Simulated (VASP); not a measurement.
# CdF2 (ha.bB) (Fm-3m) in VASP: a series of runs

CdF2 (ha.bB) is run at these levels: PBE; tasks: single point.

Program: VASP 6.6.1. These are calculated values, not measurements. Logs are shortened: lines on timing, memory, paths and dates and some standing lists are left out, and cuts for length are marked.

### 1 The cell of the first run

It takes space group Fm-3m (No. 225, cubic). The conventional cell has a = 5.400 Å, b = 5.400 Å, c = 5.400 Å, α = 90.00°, β = 90.00°, γ = 90.00°. Within 3.1 Å of Cd (site symmetry m-3m) lie 8 F at 2.34 Å. F (site symmetry -43m) has 4 Cd at 2.34 Å and 6 F at 2.70 Å within 3.1 Å.

### 2 Single point, PBE

INCAR

```
PREC = Accurate
ENCUT = 600
EDIFF = 1E-6
ISMEAR = 0
SIGMA = 0.1
LREAL = False
LASPH = True
NELM = 120
ALGO = Normal
ISIF = 2
LWAVE = False
LCHARG = False
GGA = PE
NBANDS = 20
GGA_COMPAT = False
```

KPOINTS

```
Automatic mesh
0
Gamma
  6 6 6
```

POSCAR

```
CdF2
1.0
    0.0000000000      2.7000000000      2.7000000000
    2.7000000000      0.0000000000      2.7000000000
    2.7000000000      2.7000000000      0.0000000000
Cd F
1 2
Direct
    0.0000000000      0.0000000000      0.0000000000
    0.2500000000      0.2500000000      0.2500000000
    0.7500000000      0.7500000000      0.7500000000
```

Potentials or basis: VASP PAW PBE potentials, release 64 (Cd, F).

Started as:

```bash
> cat potpaw_PBE.64/Cd/POTCAR potpaw_PBE.64/F/POTCAR > POTCAR
> mpirun -np 1 vasp_std > vasp.out
```

OUTCAR:

```text
PREC = Accurate
   ENCUT = 600
   EDIFF = 1E-6
   ISMEAR = 0
   LREAL = False
   LASPH = True
   NELM = 120
   ISIF = 2
   GGA = PE

 ion  position               nearest neighbor table
   1  0.000  0.000  0.000-   2 2.34   3 2.34   3 2.34   3 2.34   3 2.34   2 2.34   2 2.34   2 2.34

   2  0.250  0.250  0.250-   1 2.34   1 2.34   1 2.34   1 2.34
   3  0.750  0.750  0.750-   1 2.34   1 2.34   1 2.34   1 2.34

  LATTYP: Found a face centered cubic cell.
 ALAT       =     5.4000000000

  Lattice vectors:

 A1 = (   0.0000000000,   2.7000000000,   2.7000000000)
 A2 = (   2.7000000000,   0.0000000000,   2.7000000000)
 A3 = (   2.7000000000,   2.7000000000,   0.0000000000)

Analysis of symmetry for initial positions (statically):
=====================================================================
 Subroutine PRICEL returns:
 Original cell was already a primitive cell.

 Routine SETGRP: Setting up the symmetry group for a
 face centered cubic supercell.

 Subroutine GETGRP returns: Found 48 space group operations
 (whereof 48 operations were pure point group operations)
 out of a pool of 48 trial point group operations.

The static configuration has the point symmetry O_h .

Analysis of symmetry for dynamics (positions and initial velocities):
=====================================================================
 Subroutine PRICEL returns:
 Original cell was already a primitive cell.

 Routine SETGRP: Setting up the symmetry group for a
 face centered cubic supercell.

 Subroutine GETGRP returns: Found 48 space group operations
 (whereof 48 operations were pure point group operations)
 out of a pool of 48 trial point group operations.

The dynamic configuration has the point symmetry O_h .

 Subroutine INISYM returns: Found 48 space group operations
 (whereof 48 operations are pure point group operations),
 and found     1 'primitive' translations

----------------------------------------------------------------------------------------

                                     Primitive cell

  volume of cell :      39.3660

  direct lattice vectors                    reciprocal lattice vectors
     0.000000000  2.700000000  2.700000000    -0.185185185  0.185185185  0.185185185
     2.700000000  0.000000000  2.700000000     0.185185185 -0.185185185  0.185185185
     2.700000000  2.700000000  0.000000000     0.185185185  0.185185185 -0.185185185

  length of vectors
     3.818376618  3.818376618  3.818376618     0.320750150  0.320750150  0.320750150

  position of ions in fractional coordinates (direct lattice)
     0.000000000  0.000000000  0.000000000
     0.250000000  0.250000000  0.250000000
     0.750000000  0.750000000  0.750000000

  ion indices of the primitive-cell ions
   primitive index   ion index
                 1           1
                 2           2
                 3           3

----------------------------------------------------------------------------------------

 KPOINTS: Automatic mesh

Automatic generation of k-mesh.
 Grid dimensions read from file:
 generate k-points for:    6    6    6

 Generating k-lattice:

  Cartesian coordinates                     Fractional coordinates (reciprocal lattice)
    -0.030864198  0.030864198  0.030864198     0.166666667  0.000000000  0.000000000
     0.030864198 -0.030864198  0.030864198     0.000000000  0.166666667  0.000000000
     0.030864198  0.030864198 -0.030864198     0.000000000  0.000000000  0.166666667

  Length of vectors
     0.053458358  0.053458358  0.053458358

  Shift w.r.t. Gamma in fractional coordinates (k-lattice)
     0.000000000  0.000000000  0.000000000

 Subroutine IBZKPT returns following result:
 ===========================================

 Found     16 irreducible k-points:

 Following reciprocal coordinates:
            Coordinates               Weight
  0.000000  0.000000  0.000000      1.000000
  0.166667  0.000000  0.000000      8.000000
  0.333333  0.000000  0.000000      8.000000
  0.500000  0.000000  0.000000      4.000000
  0.166667  0.166667  0.000000      6.000000
  0.333333  0.166667  0.000000     24.000000
[... 8 lines left out ...]
 -0.333333  0.333333  0.166667     24.000000
 -0.333333  0.500000  0.166667     12.000000
   k-points           NKPTS =     16   k-points in BZ     NKDIM =     16   number of bands    NBANDS=     20
   number of dos      NEDOS =    301   number of ions     NIONS =      3
   total plane-waves  NPLWV =  32768
   dimension x,y,z NGX =    32 NGY =   32 NGZ =   32
   dimension x,y,z NGXF=    64 NGYF=   64 NGZF=   64
   ions per type =               1   2
   NGX,Y,Z   is equivalent  to a cutoff of  13.93, 13.93, 13.93 a.u.
   NGXF,Y,Z  is equivalent  to a cutoff of  27.86, 27.86, 27.86 a.u.
 SYSTEM =  unknown system
   PREC   = accura    normal or accurate (medium, high low for compatibility)
   ISTART =      0    job   : 0-new  1-cont  2-samecut
   ICHARG =      2    charge: 1-file 2-atom 10-const
   ISPIN  =      1    spin polarized calculation?
   LNONCOLLINEAR =      F non collinear calculations
   LSORBIT =      F    spin-orbit coupling
   LASPH  =      T    aspherical Exc in radial PAW
   ENCUT  =  600.0 eV  44.10 Ry    6.64 a.u.   7.63  7.63  7.63*2*pi/ulx,y,z
   NELM   =    120;   NELMIN=  2; NELMDL= -5     # of ELM steps
   EDIFF  = 0.1E-05   stopping-criterion for ELM
   LREAL  =      F    real-space projection
   EDIFFG = 0.1E-04   stopping-criterion for IOM
   NSW    =      0    number of steps for IOM
   IBRION =     -1    ionic relax: 0-MD 1-quasi-New 2-CG
   NFREE  =      0    steps in history (QN), initial steepest desc. (CG)
   ISIF   =      2    stress and relaxation
   ISYM   =      2    0-nonsym 1-usesym 2-fastsym
   POTIM  = 0.5000    time-step for ionic-motion
   TEBEG  =    0.0;   TEEND  =   0.0 temperature during run
   PSTRESS=    0.0 pullay stress
   NELECT =      26.0000    total number of electrons
   NUPDOWN=      -1.0000    fix difference up-down
   EMIN   =  10.00;   EMAX   =-10.00  energy-range for DOS
   EFERMI =   0.00;   METHOD = LEGACY
   ISMEAR =     0;   SIGMA  =   0.10  broadening in eV -4-tet -1-fermi 0-gaus
   EFERMI_NEDOS =   21; number of points for ismear=-14 and -15
   IALGO  =     38    algorithm
   IMIX   =      4    mixing-type and parameters
     AMIX     =   0.40;   BMIX     =  1.00
     AMIX_MAG =   1.60;   BMIX_MAG =  1.00
  volume/ion in A,a.u.               =      13.12        88.55
  Fermi-wavevector in a.u.,A,eV,Ry     =   1.425691  2.694166 27.655145  2.032596
  Thomas-Fermi vector in A             =   2.546048
   LORBIT       =      0    0 simple, 1 ext, 2 COOP (PROOUT), +10 PAW based schemes
   GGA     = PE    functional components
   LHFCALC =     F    Hartree Fock is set to
   AEXX    =    0.0000 exact exchange contribution
   IVDW    =     0    specifies the selected vdW correction
   LEPSILON=     F    determine dielectric tensor
   LRPA    =     F    only Hartree local field effects (RPA)
 non-spin polarized calculation
 Gauss-broadening in eV      SIGMA  =   0.10
  energy-cutoff  :      600.00
  volume of cell :       39.37
 maximum number of plane-waves:      1363
 NGX is ok and might be reduce to    32
   NGX = 15   NGY = 15   NGZ = 15

 number of electron      25.9999990 magnetization

 Free energy of the ion-electron system (eV)
  ---------------------------------------------------
  ext. energy  EPLUGINS =         0.00000000
  ---------------------------------------------------
  free energy    TOTEN  =       -10.87300846 eV

  energy without entropy =      -10.87300846  energy(sigma->0) =      -10.87300846

 E-fermi :  -0.8454     XC(G=0): -10.3755

 val. band max:       -1.3838382386   @ k =  -0.3333   0.5000   0.1667
 cond. band min:       1.6814334277   @ k =   0.0000   0.0000   0.0000
 fundamental gap:      3.0652716663
 Fermi energy:        -0.8454316917

 k-point     1 :       0.0000    0.0000    0.0000
  band No.  band energies     occupation
      1     -22.1328      2.00000
      2     -21.0460      2.00000
      3      -6.9589      2.00000
      4      -6.9589      2.00000
      5      -6.9589      2.00000
      6      -5.7800      2.00000
[... 12 lines left out ...]
     19      18.4880      0.00000
     20      18.4880      0.00000

 k-point     2 :       0.1667    0.0000    0.0000
  band No.  band energies     occupation
      1     -22.0477      2.00000
      2     -21.1217      2.00000
      3      -6.8605      2.00000
      4      -6.8605      2.00000
      5      -6.6751      2.00000
      6      -5.8058      2.00000
[... 12 lines left out ...]
     19      17.8583      0.00000
     20      17.8583      0.00000

 k-point     3 :       0.3333    0.0000    0.0000
  band No.  band energies     occupation
      1     -21.8328      2.00000
      2     -21.3137      2.00000
      3      -6.6867      2.00000
      4      -6.6867      2.00000
      5      -5.9912      2.00000
      6      -5.7842      2.00000
[... 12 lines left out ...]
     19      17.0707      0.00000
     20      17.8902      0.00000

 k-point     4 :       0.5000    0.0000    0.0000
  band No.  band energies     occupation
      1     -21.6027      2.00000
      2     -21.5302      2.00000
      3      -6.6259      2.00000
      4      -6.6259      2.00000
      5      -5.7103      2.00000
      6      -5.7103      2.00000
[... 12 lines left out ...]
     19      16.7757      0.00000
     20      17.3382      0.00000

 k-point     5 :       0.1667    0.1667    0.0000
  band No.  band energies     occupation
      1     -22.0231      2.00000
      2     -21.1412      2.00000
      3      -6.8064      2.00000
      4      -6.8064      2.00000
      5      -6.6078      2.00000
      6      -5.9243      2.00000
[... 12 lines left out ...]
     19      18.7551      0.00000
     20      19.1113      0.00000

 k-point     6 :       0.3333    0.1667    0.0000
  band No.  band energies     occupation
      1     -21.8638      2.00000
      2     -21.2775      2.00000
      3      -6.6212      2.00000
      4      -6.6205      2.00000
      5      -6.1048      2.00000
      6      -6.0320      2.00000
[... 12 lines left out ...]
     19      18.4073      0.00000
     20      20.1222      0.00000

 k-point     7 :       0.5000    0.1667    0.0000
  band No.  band energies     occupation
      1     -21.6435      2.00000
      2     -21.4769      2.00000
      3      -6.5499      2.00000
      4      -6.5013      2.00000
      5      -5.8692      2.00000
      6      -5.7207      2.00000
[... 12 lines left out ...]
     19      17.6099      0.00000
     20      19.9941      0.00000

 k-point     8 :      -0.3333    0.1667    0.0000
  band No.  band energies     occupation
      1     -21.7115      2.00000
      2     -21.4156      2.00000
      3      -6.5951      2.00000
      4      -6.5129      2.00000
      5      -5.8792      2.00000
      6      -5.7751      2.00000
[... 12 lines left out ...]
     19      16.7612      0.00000
     20      20.0039      0.00000

 k-point     9 :      -0.1667    0.1667    0.0000
  band No.  band energies     occupation
      1     -21.9240      2.00000
      2     -21.2289      2.00000
      3      -6.7279      2.00000
      4      -6.7045      2.00000
      5      -6.2895      2.00000
      6      -5.9041      2.00000
[... 12 lines left out ...]
     19      16.8568      0.00000
     20      19.6972      0.00000

 k-point    10 :       0.3333    0.3333    0.0000
  band No.  band energies     occupation
      1     -21.7935      2.00000
      2     -21.3239      2.00000
      3      -6.4059      2.00000
      4      -6.3805      2.00000
      5      -6.3805      2.00000
      6      -5.8795      2.00000
[... 12 lines left out ...]
     19      18.9139      0.00000
     20      19.4818      0.00000

 k-point    11 :       0.5000    0.3333    0.0000
  band No.  band energies     occupation
      1     -21.6699      2.00000
      2     -21.4265      2.00000
      3      -6.5634      2.00000
      4      -6.1986      2.00000
      5      -6.0648      2.00000
      6      -5.7192      2.00000
[... 12 lines left out ...]
     19      19.0200      0.00000
     20      19.4810      0.00000

 k-point    12 :      -0.3333    0.3333    0.0000
  band No.  band energies     occupation
      1     -21.5603      2.00000
      2     -21.5404      2.00000
      3      -6.5010      2.00000
      4      -6.2315      2.00000
      5      -5.8975      2.00000
      6      -5.7785      2.00000
[... 12 lines left out ...]
     19      18.0547      0.00000
     20      20.3407      0.00000

 k-point    13 :       0.5000    0.5000    0.0000
  band No.  band energies     occupation
      1     -21.6731      2.00000
      2     -21.4117      2.00000
      3      -6.7404      2.00000
      4      -6.0225      2.00000
      5      -6.0225      2.00000
      6      -5.6666      2.00000
[... 12 lines left out ...]
     19      18.0242      0.00000
     20      20.0446      0.00000

 k-point    14 :       0.5000    0.3333    0.1667
  band No.  band energies     occupation
      1     -21.7174      2.00000
      2     -21.3977      2.00000
      3      -6.5000      2.00000
      4      -6.3634      2.00000
      5      -6.1191      2.00000
      6      -5.7823      2.00000
[... 12 lines left out ...]
     19      17.9482      0.00000
     20      19.9895      0.00000

 k-point    15 :      -0.3333    0.3333    0.1667
  band No.  band energies     occupation
      1     -21.5595      2.00000
      2     -21.5412      2.00000
      3      -6.4472      2.00000
      4      -6.2623      2.00000
      5      -5.9217      2.00000
      6      -5.8476      2.00000
[... 12 lines left out ...]
     19      17.5548      0.00000
     20      20.4224      0.00000

 k-point    16 :      -0.3333    0.5000    0.1667
  band No.  band energies     occupation
      1     -21.6096      2.00000
      2     -21.4790      2.00000
      3      -6.5187      2.00000
      4      -6.0187      2.00000
      5      -5.9583      2.00000
      6      -5.8873      2.00000
[... 12 lines left out ...]
     19      18.8488      0.00000
     20      19.2800      0.00000

------------------------ aborting loop because EDIFF is reached ----------------------------------------

  FORCE on cell =-STRESS in cart. coord.  units (eV):
  Direction    XX          YY          ZZ          XY          YZ          ZX
  --------------------------------------------------------------------------------------
  -------------------------------------------------------------------------------------
  Total        1.2802170      1.2802170      1.2802170      0.0000000      0.0000000      0.0000000
  in kB       52.1042200     52.1042200     52.1042200      0.0000000      0.0000000      0.0000000
  external PRESSURE =      52.1042200 kB  Pullay stress =       0.0000000 kB

 VOLUME and BASIS-vectors are now :
 -----------------------------------------------------------------------------
  energy-cutoff  :      600.00
  volume of cell :       39.37
      direct lattice vectors                 reciprocal lattice vectors
     0.000000000  2.700000000  2.700000000    -0.185185185  0.185185185  0.185185185
     2.700000000  0.000000000  2.700000000     0.185185185 -0.185185185  0.185185185
     2.700000000  2.700000000  0.000000000     0.185185185  0.185185185 -0.185185185

 POSITION                                       TOTAL-FORCE (eV/Angst)
 -----------------------------------------------------------------------------------
      0.00000      0.00000      0.00000         0.000000     -0.000000      0.000000
      1.35000      1.35000      1.35000        -0.000000     -0.000000     -0.000000
      4.05000      4.05000      4.05000         0.000000      0.000000      0.000000
 -----------------------------------------------------------------------------------
    total drift:                                0.000000     -0.000000      0.000000

  FREE ENERGIE OF THE ION-ELECTRON SYSTEM (eV)
  ---------------------------------------------------
  free  energy   TOTEN  =       -10.8730084611 eV

  energy  without entropy=      -10.8730084611  energy(sigma->0) =      -10.87300846
```

It took 25 s on 1 thread of Intel Xeon 8259CL, shared host; peak memory 0.17 GiB.

Results:

* Free energy: -10.8730 eV
* Pressure: 5.2 GPa
* Band gap on the k mesh: 3.07 eV, indirect (least direct gap 3.55 eV)

Levels at points of the mesh, in eV from the valence-band top:
| k point | band 11 | band 12 | band 13 | band 14 | band 15 | band 16 |
| --- | --- | --- | --- | --- | --- | --- |
| (0.00, 0.00, 0.00) | -0.49 | -0.49 | -0.49 | 3.07 | 12.69 | 12.69 |
| (0.50, 0.00, 0.00) | -1.79 | -0.38 | -0.38 | 7.14 | 9.16 | 14.46 |
| (0.50, 0.50, 0.00) | -0.46 | -0.07 | -0.07 | 7.97 | 9.64 | 11.93 |

A k mesh can miss the band edges. As with any semilocal functional, this PBE gap is likely too small.

[end of part 1 of 2]
